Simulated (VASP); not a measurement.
Wanted: the native input for a VASP 6.6.1 run.

```
Task                   : single point
Functional             : LDA
Potentials or basis    : VASP PAW LDA potentials, release 64 (Cu)
Cutoff                 : 600 eV
k mesh                 : 20 × 20 × 20
Occupations            : fermi-dirac, width 0.15 eV
Spin                   : no spin polarisation
Dipole correction      : no
Further INCAR settings : ALGO = Normal; EDIFF = 1e-06; NBANDS = 12
```

The structure of Cu lies in POSCAR:

```
Cu
1.0
    0.0000000000      1.7594049038      1.7594049038
    1.7594049038      0.0000000000      1.7594049038
    1.7594049038      1.7594049038      0.0000000000
Cu
1
Direct
    0.0000000000      0.0000000000      0.0000000000
```

One way to write it, as run:

INCAR

```
PREC = Accurate
ENCUT = 600
EDIFF = 1E-6
ISMEAR = -1
SIGMA = 0.15
LREAL = False
LASPH = True
NELM = 120
ALGO = Normal
ISIF = 2
LWAVE = False
LCHARG = True
LELF = True
LVHAR = True
NBANDS = 12
GGA_COMPAT = False
```

KPOINTS

```
regular mesh
0
Gamma
  20 20 20
```

Potentials or basis: VASP PAW LDA potentials, release 64 (Cu).

The run is started by

```bash
$ cat potpaw_LDA.64/Cu/POTCAR > POTCAR
$ mpirun -np 1 vasp_std > vasp.out
```

Results of the run:

* Pressure: 0.9 GPa
* Band gap on the k mesh: zero (an odd number of electrons rules out a gap without spin polarisation)

It took 36 s on 1 thread of Intel(R) Xeon(R) Processor (Emerald Rapids), with other jobs on the host, peak memory 0.15 GiB.
